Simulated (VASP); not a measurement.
# Be3H2 (P321) in VASP: notebook, part 3 of 3

VASP 6.6.1.

### Step 4. Relaxation of cell and atoms, PBE

File INCAR:

```
PREC = Accurate
ENCUT = 600
EDIFF = 1E-7
ISMEAR = 0
SIGMA = 0.1
LREAL = F
LASPH = T
NELM = 120
ALGO = Normal
ISIF = 3
LWAVE = F
LCHARG = F
GGA = PE
IBRION = 2
NSW = 90
EDIFFG = -0.04
GGA_COMPAT = F
NELMIN = 4
```

File KPOINTS:

```
Automatic mesh
0
Gamma
  6 6 4
```

File POSCAR:

```
Be3H2
1.0
    2.9041847000      0.0000000000      0.0000000000
   -1.4520923500      2.5150977300      0.0000000000
    0.0000000000      0.0000000000      4.5260022200
Be H
3 2
Direct
    0.2499999900      0.2499999900      0.0000000000
    0.7500000100      0.0000000000      0.0000000000
    0.0000000000      0.7500000100      0.0000000000
    0.3333333300      0.6666666700      0.2500000000
    0.6666666700      0.3333333300      0.7500000000
```

Potentials or basis: VASP PAW PBE potentials, release 64 (Be, H).

Started as:

```bash
> cat potpaw_PBE.64/Be/POTCAR potpaw_PBE.64/H/POTCAR > POTCAR
> mpirun -np 1 vasp_std > vasp.out
```

OUTCAR:

```text
PREC = Accurate
   ENCUT = 600
   EDIFF = 1E-7
   ISMEAR = 0
   LREAL = F
   LASPH = T
   NELM = 120
   ISIF = 3
   GGA = PE
   IBRION = 2
   NSW = 90
   EDIFFG = -0.04
   NELMIN = 4

 ion  position               nearest neighbor table
   1  0.250  0.250  0.000-   2 1.26   3 1.26   5 1.58   4 1.58   2 1.92   3 1.92   3 1.92   2 1.92

   2  0.750  0.000  0.000-   1 1.26   3 1.26   5 1.58   4 1.58   1 1.92   3 1.92   3 1.92   1 1.92

   3  0.000  0.750  0.000-   2 1.26   1 1.26   4 1.58   5 1.58   2 1.92   1 1.92   1 1.92   2 1.92

   4  0.333  0.667  0.250-   3 1.58   2 1.58   1 1.58
   5  0.667  0.333  0.750-   2 1.58   3 1.58   1 1.58

  LATTYP: Found a hexagonal cell.
 ALAT       =     2.9041847000
 C/A-ratio  =     1.5584415895

  Lattice vectors:

 A1 = (   2.9041847000,   0.0000000000,   0.0000000000)
 A2 = (  -1.4520923500,   2.5150977300,   0.0000000000)
 A3 = (   0.0000000000,   0.0000000000,   4.5260022200)

Analysis of symmetry for initial positions (statically):
=====================================================================
 Subroutine PRICEL returns:
 Original cell was already a primitive cell.

 Routine SETGRP: Setting up the symmetry group for a
 hexagonal supercell.

 Subroutine GETGRP returns: Found  6 space group operations
 (whereof  6 operations were pure point group operations)
 out of a pool of 24 trial point group operations.

The static configuration has the point symmetry D_3 .

Analysis of symmetry for dynamics (positions and initial velocities):
=====================================================================
 Subroutine PRICEL returns:
 Original cell was already a primitive cell.

 Routine SETGRP: Setting up the symmetry group for a
 hexagonal supercell.

 Subroutine GETGRP returns: Found  6 space group operations
 (whereof  6 operations were pure point group operations)
 out of a pool of 24 trial point group operations.

The dynamic configuration has the point symmetry D_3 .

 Subroutine INISYM returns: Found  6 space group operations
 (whereof  6 operations are pure point group operations),
[... 120 lines left out ...]
     AMIX     =   0.40;   BMIX     =  1.00
     AMIX_MAG =   1.60;   BMIX_MAG =  1.00
  volume/ion in A,a.u.               =       6.61        44.62
  Fermi-wavevector in a.u.,A,eV,Ry     =   1.020172  1.927846 14.160285  1.040752
  Thomas-Fermi vector in A             =   2.153727
   LORBIT       =      0    0 simple, 1 ext, 2 COOP (PROOUT), +10 PAW based schemes
   GGA     = PE    functional components
   LHFCALC =     F    Hartree Fock is set to
   AEXX    =    0.0000 exact exchange contribution
   IVDW    =     0    specifies the selected vdW correction
   LEPSILON=     F    determine dielectric tensor
   LRPA    =     F    only Hartree local field effects (RPA)
 conjugate gradient relaxation of ions
 non-spin polarized calculation
 Gauss-broadening in eV      SIGMA  =   0.10
  energy-cutoff  :      600.00
  volume of cell :       33.06
 maximum number of plane-waves:      1120
 NGX is ok and might be reduce to    24
   NGX = 11   NGY = 11   NGZ = 19

--------------------------------------- Ionic step        1  -------------------------------------------

 number of electron       8.0000000 magnetization

 Free energy of the ion-electron system (eV)
  ---------------------------------------------------
  ext. energy  EPLUGINS =         0.00000000
  ---------------------------------------------------
  free energy    TOTEN  =        -0.52894708 eV

  energy without entropy =       -0.51751007  energy(sigma->0) =       -0.52322857

 E-fermi :   3.5754     XC(G=0):  -9.1703

 val. band max:        3.5745325361   @ k =   0.0000   0.0000   0.2500
 cond. band min:       3.6271966588   @ k =   0.0000   0.0000   0.5000
 fundamental gap:      0.0526641227
 Fermi energy:         3.5753969539

 k-point     1 :       0.0000    0.0000    0.0000
  band No.  band energies     occupation
      1      -7.4945      2.00000
      2      -4.4155      2.00000
      3       3.4598      1.89777
      4       4.8636      0.00000
      5       6.4812      0.00000
      6       6.4812      0.00000
      7       8.4528      0.00000
      8      15.0012      0.00000
[... 361 lines left out ...]
  FREE ENERGIE OF THE ION-ELECTRON SYSTEM (eV)
  ---------------------------------------------------
  free  energy   TOTEN  =       -12.5110674141 eV

  energy  without entropy=      -12.5042422688  energy(sigma->0) =      -12.50765484

[... ionic steps 4 to 9 ...]

--------------------------------------- Ionic step       10  -------------------------------------------

 number of electron       7.9999997 magnetization

------------------------ aborting loop because EDIFF is reached ----------------------------------------
[... 73 lines left out ...]
--------------------------------------- Ionic step       12  -------------------------------------------

 number of electron       7.9999998 magnetization

 Free energy of the ion-electron system (eV)
  ---------------------------------------------------
  ext. energy  EPLUGINS =         0.00000000
  ---------------------------------------------------
  free energy    TOTEN  =       -15.73904495 eV

  energy without entropy =      -15.73394300  energy(sigma->0) =      -15.73649397

 E-fermi :   1.6416     XC(G=0):  -8.2018

 val. band max:        1.6286905010   @ k =   0.5000   0.0000   0.0000
 cond. band min:       1.6615409379   @ k =   0.3333   0.3333   0.2500
 fundamental gap:      0.0328504370
 Fermi energy:         1.6415865985

 k-point     1 :       0.0000    0.0000    0.0000
  band No.  band energies     occupation
      1      -8.3002      2.00000
      2      -4.3157      2.00000
      3       1.8787      0.00080
      4       2.0636      0.00000
      5       2.9375      0.00000
      6       2.9375      0.00000
      7       4.9604      0.00000
      8       9.8340      0.00000
[... 283 lines left out ...]
  FREE ENERGIE OF THE ION-ELECTRON SYSTEM (eV)
  ---------------------------------------------------
  free  energy   TOTEN  =       -15.7390449524 eV

  energy  without entropy=      -15.7339429976  energy(sigma->0) =      -15.73649397

 reached required accuracy - stopping structural energy minimisation
```

It took 54 s on 1 thread of Intel Xeon Platinum 8259CL at 2.50GHz (Skylake/Cascade Lake), shared host; peak memory 0.15 GiB.

What came out:

```yaml
Free_energy: -15.7390 eV
Relaxed_volume: 10.01 Å³/atom
Relaxed_cell: a = 3.685 Å, b = 3.685 Å, c = 4.257 Å, α = 90.00°, β = 90.00°, γ = 120.00°
Space_group_after_relaxing_to_0.1_Å: P321 (No. 150)
Energy_gained_by_relaxing: 3042.0 meV/atom
Ionic_steps: 12
Pressure_after_relaxing: 0.1 GPa
Largest_force_after_relaxing: 0.029 eV/Å
Band_gap_on_the_k_mesh: zero (bands 4 and 5 overlap by 1.36 eV)
```

Forces on the atoms (eV/Å):
```
Be  -0.004 -0.008  0.000
Be   0.009  0.000  0.000
Be  -0.004  0.008  0.000
H    0.000  0.000 -0.029
H    0.000  0.000  0.029
```

Step by step:
```
step  energy change (eV)  largest force (eV/Å)  pressure (GPa)  volume (Å³)
   1              0.0000               31.7462          123.66        33.06
   2             -8.8572               13.0478           11.66        61.41
   3            -11.9821                3.0861           30.00        44.31
   4            -14.8688                1.2596            3.50        49.32
   5            -15.0826                0.7682           -1.71        51.49
   6            -15.0966                0.7378           -0.97        51.05
   7            -15.1575                0.5155           -0.55        50.62
   8            -15.2056                0.1969            0.55        49.69
   9            -15.2063                0.1680            0.40        49.80
  10            -15.2097                0.0428            0.07        50.00
  11            -15.2098                0.0436            0.01        50.03
  12            -15.2101                0.0289            0.09        50.06
```

Final structure:
```
CELL_PARAMETERS angstrom
3.68487 0.00000 0.00000
-1.84244 3.19119 0.00000
0.00000 0.00000 4.25700
ATOMIC_POSITIONS crystal
Be 0.66614 0.66614 0.00000
Be 0.33386 0.00000 0.00000
Be 0.00000 0.33386 0.00000
H 0.33333 0.66667 0.21759
H 0.66667 0.33333 0.78241
```

Caveat: the k points lie up to 0.37 Å⁻¹ apart in the final cell, too coarse for converged energies and pressures of a metal; the volume moved by over 15 % at a fixed basis, so the end points are rough.

### Step 5. Overview

```csv
task,cell,gap on the mesh (eV),pressure (GPa),largest force (eV/Å)
single point,"a = 2.904, b = 2.904, c = 4.526 Å, angles 90.0, 90.0, 120.0°, 5 atoms, atomic positions A",none,123.6,31.75
single point,"a = 3.690, b = 3.690, c = 4.468 Å, angles 90.0, 90.0, 120.0°, 5 atoms, atomic positions B",none,0.1,0.01
relaxation of cell and atoms,"relaxed from a = 2.904, b = 2.904, c = 4.526 Å, angles 90.0, 90.0, 120.0°, 5 atoms, atomic positions A",none,0.1,0.03
```

Alike in all rows: level PBE; potentials or basis VASP PAW PBE potentials, release 64 (Be, H); no spin polarisation; k mesh 6 × 6 × 4; cutoff (eV) 600; smearing gaussian 0.1 eV.

Caveats: some runs use coarse meshes; atoms lie so close that the PAW spheres overlap strongly, which falsifies energies and pressures (at least some runs); forces of over 1 eV/Å act on the atoms, so gaps and moduli don't describe the material at rest (at least some runs); the volume moved by over 15 % at a fixed basis, so the end points are rough (at least some runs).

Total energies depend on the potentials used, so only differences within one code and one set of settings carry meaning.

The gap in the log of VASP goes by the Fermi energy; the results here count the filled bands.